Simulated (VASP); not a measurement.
Runs of VASP 6.6.1 on Ca2I. The structure is that of space group Fm-3m (No. 225), or close to it. The cells are those of the table. 

| task | cell | k mesh | cutoff (eV) | gap on the mesh (eV) | pressure (GPa) | relaxed volume (Å³/atom) |
| --- | --- | --- | --- | --- | --- | --- |
| single point | a = 5.508 Å, angles 60.0°, 3 atoms | 4 × 4 × 4 | 520 | none | 0.3 | - |
| relaxation of cell and atoms | relaxed from a = 5.508 Å, angles 60.0°, 3 atoms | 10 × 10 × 10 | 600 | none | 0.0 | 40.43 |
| single point | a = 5.552 Å, angles 60.0°, 3 atoms | 10 × 10 × 10 | 520 | none | 0.0 | - |
| single point | a = 5.155 Å, angles 60.0°, 3 atoms | 4 × 4 × 4 | 520 | none | 4.6 | - |
| relaxation of cell and atoms | relaxed from a = 5.155 Å, angles 60.0°, 3 atoms | 4 × 4 × 4 | 600 | none | -0.1 | (a) |

Alike in all rows: level PBE; potentials or basis VASP PAW PBE potentials, release 64 (Ca_sv, I); no spin polarisation; smearing gaussian 0.1 eV.

Problem. Fill in the values left out.

Solution. (a) 40.33.

Caveats: some runs use coarse meshes; spin-orbit coupling is left out, which moves the levels of the heavy elements; the volume moved by over 15 % at a fixed basis, so the end points are rough (at least some runs).

A k mesh can miss the band edges, and the runs leave out spin-orbit coupling on I.

A gap of «none» marks levels without a gap at the run's occupations.

Wall times with 3 atoms in the input: PBE single point (3 runs), 13 to 88 s each; PBE cell relaxation (2 runs), 49 s to 3.2 min each. They ran on one MPI rank of Intel Xeon Platinum 8488C (Sapphire Rapids). Launch command: `mpirun -np 1 vasp_std > vasp.out`. This isn't a like-for-like benchmark. The hosts were shared with other jobs, which can slow a run.
